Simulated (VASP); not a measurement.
## W8C8F: single point with LDA

W8C8F, a slab with vacuum:

```
W C F
1.0
     5.81166    0.00000    0.00000
    -2.90583    5.03305    0.00000
     0.00000    0.00000   17.25647
W C F
8 8 1
Cartesian
  0.0000 0.0000 1.0000
  0.0019 0.0107 3.8030
  -1.4529 2.5165 1.0000
  -1.4613 2.5642 3.8125
  2.9058 0.0000 1.0000
  2.9032 0.0612 3.7671
  1.4529 2.5165 1.0000
  1.4663 2.5519 3.8012
  1.4574 0.8426 2.2763
  1.4220 0.8984 4.8686
  -0.0006 3.3737 2.3127
  0.0349 3.4634 4.9985
  4.3559 0.8464 2.2829
  4.4025 0.9087 4.8641
  2.9092 3.3541 2.2911
  2.8943 3.3903 4.9252
  0.1638 4.3751 6.0620
```

```
Program             : VASP 6.6.1
Task                : single point
Functional          : LDA
Potentials or basis : VASP PAW LDA potentials, release 64 (W_sv, C, F)
Cutoff              : 520 eV
k mesh              : 4 × 4 × 1
Occupations         : gaussian, width 0.15 eV
Spin                : no spin polarisation
```

```
Largest force          : 2.291 eV/Å
Band gap on the k mesh : zero (an odd number of electrons rules out a gap without spin polarisation)
```

Forces in eV/Å, atoms in the order of the input:
```
W   -0.016 -0.018 -0.252
W    0.014  0.157 -0.047
W    0.144  0.161 -0.029
W    0.132  0.170 -0.010
W    0.039  0.029 -0.425
W    0.024  0.287 -0.335
W   -0.108  0.173 -0.139
W   -0.053  0.136 -0.033
C   -0.069  0.060 -0.047
C    0.171  0.103  0.161
C    0.005  0.025  0.083
C    0.141  0.537  0.361
C    0.053  0.064 -0.053
C   -0.038  0.186  0.061
C   -0.002 -0.004  0.076
C    0.075  0.109  0.126
F   -0.512 -2.177  0.501
```

Levels at points of the mesh, in eV from the Fermi level:
| k point | band 73 | band 74 | band 75 | band 76 | band 77 | band 78 | band 79 | band 80 |
| --- | --- | --- | --- | --- | --- | --- | --- | --- |
| (0.00, 0.00, 0.00) | 0.12 | 0.17 | 0.55 | 0.55 | 0.57 | 1.30 | 1.51 | 1.63 |
| (0.50, 0.00, 0.00) | -0.99 | -0.79 | -0.43 | -0.24 | 0.22 | 1.06 | 1.21 | 1.37 |
| (0.00, 0.50, 0.00) | -1.01 | -0.63 | -0.42 | -0.06 | 0.22 | 0.44 | 1.23 | 1.36 |
| (0.50, 0.50, 0.00) | -0.99 | -0.82 | -0.42 | -0.26 | 0.36 | 0.99 | 1.21 | 1.37 |

It took 12 min on 1 thread of Intel(R) Xeon(R) 6975P-C (Granite Rapids), with other jobs on the host, peak memory 0.65 GiB.

Caveat: there is no dipole correction, which matters where the two faces differ; spin-orbit coupling is left out, which moves the levels of the heavy elements; an odd number of electrons without spin polarisation forces a metal; a magnetic or distorted state may lie lower.
